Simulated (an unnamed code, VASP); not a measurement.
## Yb: VASP beside the unnamed code

POSCAR

```
Yb
1.0
   -2.1974492544      2.1974492544      2.1974492544
    2.1974492544     -2.1974492544      2.1974492544
    2.1974492544      2.1974492544     -2.1974492544
Yb
1
Direct
    0.0000000000      0.0000000000      0.0000000000
```

File INCAR.step1:

```
PREC = Accurate ; ENCUT = 520
EDIFF = 1E-5 ; ISMEAR = 0
SIGMA = 0.05 ; LREAL = False
LASPH = True ; NELM = 100
ALGO = Normal ; ISIF = 2
LWAVE = True ; LCHARG = False
NBANDS = 18 ; GGA = PE
KPAR = 4
```

The input INCAR.step2:

```
PREC = Accurate ; ENCUT = 520
EDIFF = 1E-6 ; ISMEAR = 0
SIGMA = 0.05 ; LREAL = False
LASPH = True ; NELM = 100
ALGO = Normal ; ISIF = 2
LWAVE = False ; LCHARG = False
GGA = PE ; LHFCALC = True
HFSCREEN = 0.2079 ; PRECFOCK = Normal
NBANDS = 18 ; ISTART = 1
KPAR = 4
```

The input KPOINTS:

```
Automatic mesh
0
Gamma
  8 8 8
```

Input for the unnamed code:

```yaml
crystal:
  lattice:
    - [-2.1974492544, 2.1974492544, 2.1974492544]
    - [2.1974492544, -2.1974492544, 2.1974492544]
    - [2.1974492544, 2.1974492544, -2.1974492544]
  atoms:
    - { symbol: Yb, position: [0.0, 0.0, 0.0] }
basis:
  ecutwfc: 600
  ecutrho_ratio: 5
kpoints:
  mp_grid: { grid: [8, 8, 8] }
  band_path:
    path:
      - [[0.0, 0.0, 0.0], [0.5, -0.5, 0.5], [0.0, 0.0, 0.5], [0.0, 0.0, 0.0], [0.25, 0.25, 0.25], [0.5, -0.5, 0.5]]
      - [[0.25, 0.25, 0.25], [0.0, 0.0, 0.5]]
    npoints: 4
hamiltonian:
  xc: hse06
scf:
  occupations: { method: gaussian, width: 0.05 }
  n_extra_bands: 7
output:
  forces: true
  stress: true
  eigenvalues: true
  populations: true
  hubbard: { sites: [{ species: Yb, l: f }] }
  dos: { projected: true, de: 0.02 }
  bader: false
```

Alike in both runs: task single point; functional HSE06; k mesh 8 × 8 × 8; occupations gaussian, width 0.05 eV; no spin polarisation.

|  | VASP | unnamed code |
| --- | --- | --- |
| version | VASP 6.6.1 | unnamed code |
| potentials or method | VASP PAW PBE potentials, release 64 (Yb) | scalar-relativistic, plane waves, PAW |
| plane-wave cutoff (eV) | 520 | 600 |
| valence electrons in the cell | 24 | 24 |

```tsv
	VASP	unnamed code	unnamed code less VASP
gap on the k mesh at the Fermi level (eV)	none	none	-
pressure (GPa)	-1.0	0.0	+1.05
```

A gap of «none» marks a metal or a gap that the smearing closes. The unnamed code's warnings: filled band counts differ across k points, stress exchange threshold loose, stress scf threshold loose.

Spin-orbit coupling is off throughout.
